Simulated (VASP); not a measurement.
# TlPb3F (Pm-3m) in VASP: single point with PBE

Aim: the single point of TlPb3F with PBE.

Program: VASP 6.6.1. These are calculated values, not measurements. Logs are shortened: lines on timing, memory, paths and dates and some standing lists are left out, and cuts for length are marked.

## Step 1: The cell of the first run

The structure is cubic, space group Pm-3m (No. 221). The conventional cell has a = 5.172 Å, b = 5.172 Å, c = 5.172 Å, α = 90.00°, β = 90.00°, γ = 90.00°. Within 4.8 Å of Tl (site symmetry m-3m) lie 12 Pb at 3.66 Å and 8 F at 4.48 Å. Pb (site symmetry 4/mmm) has 2 F at 2.59 Å within 3.4 Å. Within 3.4 Å of F (site symmetry m-3m) lie 6 Pb at 2.59 Å.

The cell was generated, and may not be a known phase.

## Step 2: Single point, PBE

The input, INCAR:

```
PREC = Accurate
ENCUT = 600
EDIFF = 1E-6
ISMEAR = 0
SIGMA = 0.1
LREAL = F
LASPH = T
NELM = 120
ALGO = Normal
ISIF = 2
LWAVE = F
LCHARG = F
GGA = PE
NBANDS = 39
GGA_COMPAT = F
```

The input, KPOINTS:

```
Automatic mesh
0
Gamma
  4 4 4
```

The input, POSCAR:

```
TlPb3F
1.0
    5.1716542600      0.0000000000      0.0000000000
    0.0000000000      5.1716542600      0.0000000000
    0.0000000000      0.0000000000      5.1716542600
Tl Pb F
1 3 1
Direct
    0.0000000000      0.0000000000      0.0000000000
    0.5000000000      0.5000000000      0.0000000000
    0.5000000000      0.0000000000      0.5000000000
    0.0000000000      0.5000000000      0.5000000000
    0.5000000000      0.5000000000      0.5000000000
```

Potentials or basis: VASP PAW PBE potentials, release 64 (Tl_d, Pb_d, F).

The run is started by

```
cat potpaw_PBE.64/Tl_d/POTCAR potpaw_PBE.64/Pb_d/POTCAR potpaw_PBE.64/F/POTCAR > POTCAR
mpirun -np 1 vasp_std > vasp.out
```

OUTCAR:

```text
PREC = Accurate
   ENCUT = 600
   EDIFF = 1E-6
   ISMEAR = 0
   LREAL = F
   LASPH = T
   NELM = 120
   ISIF = 2
   GGA = PE

 ion  position               nearest neighbor table
   1  0.000  0.000  0.000-   2 3.66   3 3.66   4 3.66   3 3.66   4 3.66   2 3.66   4 3.66   4 3.66
                             2 3.66   3 3.66   3 3.66   2 3.66
   2  0.500  0.500  0.000-   5 2.59   5 2.59   4 3.66   1 3.66   3 3.66   4 3.66   3 3.66   1 3.66
                             3 3.66   3 3.66   1 3.66   4 3.66   4 3.66   1 3.66
   3  0.500  0.000  0.500-   5 2.59   5 2.59   4 3.66   1 3.66   1 3.66   2 3.66   2 3.66   4 3.66
                             2 3.66   2 3.66   1 3.66   4 3.66   1 3.66   4 3.66
   4  0.000  0.500  0.500-   5 2.59   5 2.59   3 3.66   1 3.66   1 3.66   2 3.66   1 3.66   3 3.66
                             1 3.66   2 3.66   3 3.66   2 3.66   2 3.66   3 3.66
   5  0.500  0.500  0.500-   2 2.59   3 2.59   4 2.59   2 2.59   3 2.59   4 2.59

  LATTYP: Found a simple cubic cell.
 ALAT       =     5.1716542600

  Lattice vectors:

 A1 = (   5.1716542600,   0.0000000000,   0.0000000000)
 A2 = (   0.0000000000,   5.1716542600,   0.0000000000)
 A3 = (   0.0000000000,   0.0000000000,   5.1716542600)

Analysis of symmetry for initial positions (statically):
=====================================================================
 Subroutine PRICEL returns:
 Original cell was already a primitive cell.

 Routine SETGRP: Setting up the symmetry group for a
 simple cubic supercell.

 Subroutine GETGRP returns: Found 48 space group operations
 (whereof 48 operations were pure point group operations)
 out of a pool of 48 trial point group operations.

The static configuration has the point symmetry O_h .

Analysis of symmetry for dynamics (positions and initial velocities):
=====================================================================
 Subroutine PRICEL returns:
 Original cell was already a primitive cell.

 Routine SETGRP: Setting up the symmetry group for a
 simple cubic supercell.

 Subroutine GETGRP returns: Found 48 space group operations
 (whereof 48 operations were pure point group operations)
 out of a pool of 48 trial point group operations.

The dynamic configuration has the point symmetry O_h .

 Subroutine INISYM returns: Found 48 space group operations
 (whereof 48 operations are pure point group operations),
 and found     1 'primitive' translations

----------------------------------------------------------------------------------------
[... 86 lines left out ...]
   EDIFFG = 0.1E-04   stopping-criterion for IOM
   NSW    =      0    number of steps for IOM
   IBRION =     -1    ionic relax: 0-MD 1-quasi-New 2-CG
   NFREE  =      0    steps in history (QN), initial steepest desc. (CG)
   ISIF   =      2    stress and relaxation
   ISYM   =      2    0-nonsym 1-usesym 2-fastsym
   POTIM  = 0.5000    time-step for ionic-motion
   TEBEG  =    0.0;   TEEND  =   0.0 temperature during run
   PSTRESS=    0.0 pullay stress
   NELECT =      62.0000    total number of electrons
   NUPDOWN=      -1.0000    fix difference up-down
   EMIN   =  10.00;   EMAX   =-10.00  energy-range for DOS
   EFERMI =   0.00;   METHOD = LEGACY
   ISMEAR =     0;   SIGMA  =   0.10  broadening in eV -4-tet -1-fermi 0-gaus
   EFERMI_NEDOS =   21; number of points for ismear=-14 and -15
   IALGO  =     38    algorithm
   IMIX   =      4    mixing-type and parameters
     AMIX     =   0.40;   BMIX     =  1.00
     AMIX_MAG =   1.60;   BMIX_MAG =  1.00
  volume/ion in A,a.u.               =      27.66       186.69
  Fermi-wavevector in a.u.,A,eV,Ry     =   1.252879  2.367599 21.357155  1.569707
  Thomas-Fermi vector in A             =   2.386759
   LORBIT       =      0    0 simple, 1 ext, 2 COOP (PROOUT), +10 PAW based schemes
   GGA     = PE    functional components
   LHFCALC =     F    Hartree Fock is set to
   AEXX    =    0.0000 exact exchange contribution
   IVDW    =     0    specifies the selected vdW correction
   LEPSILON=     F    determine dielectric tensor
   LRPA    =     F    only Hartree local field effects (RPA)
 non-spin polarized calculation
 Gauss-broadening in eV      SIGMA  =   0.10
  energy-cutoff  :      600.00
  volume of cell :      138.32
 maximum number of plane-waves:      4645
 NGX is ok and might be reduce to    42

 number of electron      61.9999971 magnetization

 Free energy of the ion-electron system (eV)
  ---------------------------------------------------
  ext. energy  EPLUGINS =         0.00000000
  ---------------------------------------------------
  free energy    TOTEN  =       -16.99159184 eV

  energy without entropy =      -16.98029703  energy(sigma->0) =      -16.98594443

 E-fermi :   5.9190     XC(G=0):  -9.8206

 val. band max:        5.8787289525   @ k =   0.5000   0.2500   0.0000
 cond. band min:       6.2049149646   @ k =   0.5000   0.0000   0.0000
 fundamental gap:      0.3261860121
 Fermi energy:         5.9189993860

 k-point     1 :       0.0000    0.0000    0.0000
  band No.  band energies     occupation
      1     -18.7967      2.00000
      2     -11.2774      2.00000
      3     -11.2774      2.00000
      4     -11.2774      2.00000
      5     -11.1092      2.00000
      6     -11.1092      2.00000
[... 409 lines left out ...]
     38      12.2790      0.00000
     39      12.2790      0.00000

------------------------ aborting loop because EDIFF is reached ----------------------------------------

  FORCE on cell =-STRESS in cart. coord.  units (eV):
  Direction    XX          YY          ZZ          XY          YZ          ZX
  --------------------------------------------------------------------------------------
  -------------------------------------------------------------------------------------
  Total        1.1624804      1.1624804      1.1624804      0.0000000      0.0000000     -0.0000000
  in kB       13.4650437     13.4650437     13.4650437      0.0000000      0.0000000     -0.0000000
  external PRESSURE =      13.4650437 kB  Pullay stress =       0.0000000 kB

 VOLUME and BASIS-vectors are now :
 -----------------------------------------------------------------------------
  energy-cutoff  :      600.00
  volume of cell :      138.32
      direct lattice vectors                 reciprocal lattice vectors
     5.171654260  0.000000000  0.000000000     0.193361727  0.000000000  0.000000000
     0.000000000  5.171654260  0.000000000     0.000000000  0.193361727  0.000000000
     0.000000000  0.000000000  5.171654260     0.000000000  0.000000000  0.193361727

 POSITION                                       TOTAL-FORCE (eV/Angst)
 -----------------------------------------------------------------------------------
      0.00000      0.00000      0.00000         0.000000      0.000000      0.000000
      2.58583      2.58583      0.00000         0.000000      0.000000      0.000000
      2.58583      0.00000      2.58583         0.000000      0.000000      0.000000
      0.00000      2.58583      2.58583         0.000000      0.000000      0.000000
      2.58583      2.58583      2.58583         0.000000      0.000000      0.000000
 -----------------------------------------------------------------------------------
    total drift:                                0.000000     -0.000000     -0.000000

  FREE ENERGIE OF THE ION-ELECTRON SYSTEM (eV)
  ---------------------------------------------------
  free  energy   TOTEN  =       -16.9915918365 eV

  energy  without entropy=      -16.9802970302  energy(sigma->0) =      -16.98594443
```

OSZICAR:

```text
N       E                     dE             d eps       ncg     rms          rms(c)
DAV:   1     0.784938280320E+03    0.78494E+03   -0.32635E+04   780   0.202E+03
DAV:   2     0.774516159866E+02   -0.70749E+03   -0.67903E+03   801   0.533E+02
DAV:   3    -0.136096203425E+02   -0.91061E+02   -0.88282E+02  1011   0.217E+02
DAV:   4    -0.177227835874E+02   -0.41132E+01   -0.41024E+01   934   0.455E+01
DAV:   5    -0.178555945359E+02   -0.13281E+00   -0.13278E+00   976   0.837E+00    0.562E+00
DAV:   6    -0.169467700224E+02    0.90882E+00   -0.28883E+00  1032   0.121E+01    0.190E+00
DAV:   7    -0.170058294420E+02   -0.59059E-01   -0.10595E+00   848   0.374E+00    0.149E+00
DAV:   8    -0.170054340590E+02    0.39538E-03   -0.22891E-01  1039   0.262E+00    0.824E-01
DAV:   9    -0.169911467594E+02    0.14287E-01   -0.79489E-02  1048   0.164E+00    0.147E-01
DAV:  10    -0.169916892070E+02   -0.54245E-03   -0.10499E-02   934   0.622E-01    0.931E-02
DAV:  11    -0.169915779393E+02    0.11127E-03   -0.12904E-03   983   0.195E-01    0.304E-02
DAV:  12    -0.169915957371E+02   -0.17798E-04   -0.40856E-04   982   0.969E-02    0.183E-02
DAV:  13    -0.169915937544E+02    0.19827E-05   -0.55377E-05  1006   0.498E-02    0.733E-03
DAV:  14    -0.169915919864E+02    0.17680E-05   -0.69069E-06   876   0.147E-02    0.617E-04
DAV:  15    -0.169915918365E+02    0.14995E-06   -0.81271E-07   502   0.460E-03
   1 F= -.16991592E+02 E0= -.16985944E+02  d E =-.112948E-01
```

stdout:

```text
POSCAR found type information on POSCAR TlPbF
 POSCAR found :  3 types and       5 ions
 scaLAPACK will be used
 LDA part: xc-table for (Slater+PW92), standard interpolation
 POSCAR, INCAR and KPOINTS ok, starting setup
 FFT: planning ... GRIDC
 FFT: planning ... GRID_SOFT
 FFT: planning ... GRID
 WAVECAR not read
 entering main loop
```

Run time: 89 s. Hardware: 1 thread of Intel Xeon (Emerald Rapids), shared host; peak memory 0.28 GiB.

What came out:

```yaml
Free_energy: -16.9916 eV
Pressure: 1.3 GPa
Band_gap_on_the_k_mesh: zero (bands 31 and 32 overlap by 1.88 eV)
```

Caveat: spin-orbit coupling is left out, which moves the levels of the heavy elements.

The gap in the log of VASP goes by the Fermi energy; the results here count the filled bands.